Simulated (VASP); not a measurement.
A run of VASP 6.6.1 is set up as follows.

The input INCAR:

```
PREC     = Accurate       # precision mode
ENCUT    = 520            # plane-wave cutoff, eV
EDIFF    = 1E-7           # SCF threshold, eV
ISMEAR   = -1             # smearing method
SIGMA    = 0.05           # smearing width, eV
LREAL    = Auto         
LASPH    = True           # aspherical terms in the spheres
NELM     = 80             # most SCF steps
ALGO     = Normal         # electronic algorithm
ISIF     = 2              # what is computed and relaxed
LWAVE    = False          # write WAVECAR
LCHARG   = False          # write CHGCAR
GGA      = PS             # functional
ISYM     = 0            
NBANDS   = 196            # bands
```

Contents of KPOINTS:

```
Automatic mesh
0
Gamma
  1 1 1
  0.25 0.25 0.25
```

Contents of POSCAR:

```
Li33F31
1.0
    8.0151850000      0.0000000000      0.0000000000
    0.0000000000      8.0151850000      0.0000000000
    0.0000000000      0.0000000000      8.0151850000
F Li
31 33
Direct
    0.2488070000      0.0013530000      0.9987220000
    0.2460440000      0.0004340000      0.4960490000
    0.2460490000      0.5040460000      0.9995690000
    0.7486970000      0.0013790000      0.9987100000
    0.7486750000      0.0013660000      0.4988260000
    0.7487040000      0.5013280000      0.9987320000
    0.7495470000      0.5040460000      0.4960540000
    0.9978630000      0.2512360000      0.9972630000
    0.9871460000      0.2427570000      0.4952380000
    0.9970570000      0.7530090000      0.9987440000
    0.9942660000      0.7558150000      0.4990530000
    0.5017490000      0.2483010000      0.0026050000
    0.5056300000      0.2443970000      0.5067780000
    0.4988220000      0.7522160000      0.9971930000
    0.5073100000      0.7629050000      0.4954120000
    0.9970620000      0.0013500000      0.2470810000
    0.9978460000      0.0028420000      0.7488380000
    0.9942950000      0.5009550000      0.2443020000
    0.9870610000      0.5047140000      0.7573730000
    0.4988220000      0.0028390000      0.2478520000
    0.5017080000      0.9973710000      0.7517320000
    0.5073500000      0.5046920000      0.2370820000
    0.5056960000      0.4931810000      0.7556910000
    0.2452230000      0.2427520000      0.2371570000
    0.2567740000      0.2443750000      0.7556790000
    0.2490340000      0.7557950000      0.2442960000
    0.2453870000      0.7629130000      0.7573560000
    0.7472470000      0.2512270000      0.2478740000
    0.7525910000      0.2483030000      0.7517610000
    0.7487110000      0.7530040000      0.2470830000
    0.7471670000      0.7522220000      0.7488320000
    0.3679340000      0.3822310000      0.6179930000
    0.9986570000      0.0014600000      0.9986050000
    0.9934360000      0.9968860000      0.4975460000
    0.9934150000      0.5025420000      0.0032640000
    0.0071860000      0.5015960000      0.4982650000
    0.4986150000      0.9981100000      0.0019610000
    0.4988070000      0.0018170000      0.4984930000
    0.4988000000      0.5015190000      0.9981600000
    0.5195690000      0.5364390000      0.4635960000
    0.2484760000      0.2512480000      0.9982450000
    0.2136710000      0.2304710000      0.4636910000
    0.2475730000      0.7565910000      0.0032230000
    0.2484250000      0.7429500000      0.4984620000
    0.7519230000      0.2514420000      0.0019510000
    0.7482190000      0.2512420000      0.4984960000
    0.7485310000      0.7513830000      0.9985610000
    0.7531860000      0.7565980000      0.4975820000
    0.2475340000      0.9968800000      0.2434770000
    0.2484720000      0.0018180000      0.7488450000
    0.2482490000      0.5015540000      0.2572230000
    0.2135340000      0.5364850000      0.7695950000
    0.7485660000      0.0014610000      0.2486840000
    0.7519270000      0.9981190000      0.7486320000
    0.7532420000      0.5025380000      0.2434510000
    0.7481400000      0.5015110000      0.7488190000
    0.9918690000      0.2518300000      0.2418950000
    0.9999890000      0.2526240000      0.7475060000
    0.9991740000      0.7509610000      0.2491900000
    0.9918110000      0.7581450000      0.7481410000
    0.4974980000      0.2526240000      0.2499950000
    0.5218930000      0.2280210000      0.7718920000
    0.4981280000      0.7581330000      0.2418450000
    0.4974660000      0.7500250000      0.7474860000
```

Potentials or basis: VASP PAW PBE potentials, release 64 (F, Li_sv).

Command:

```bash
$ cat potpaw_PBE.64/F/POTCAR potpaw_PBE.64/Li_sv/POTCAR > POTCAR
$ mpirun -np 1 vasp_std > vasp.out
```

(1) Predict the band gap on the k mesh.

(2) Predict the largest force.

Answers

(1) 3.01 eV.

(2) 0.039 eV/Å.

Caveat: the PAW data sets were made with another functional, which shifts forces and pressure a little.

The PBEsol single point behind this (64 atoms in its input) took 12 min of wall time on one MPI rank of Intel Xeon Platinum 8488C (Sapphire Rapids). The host was shared with other jobs.
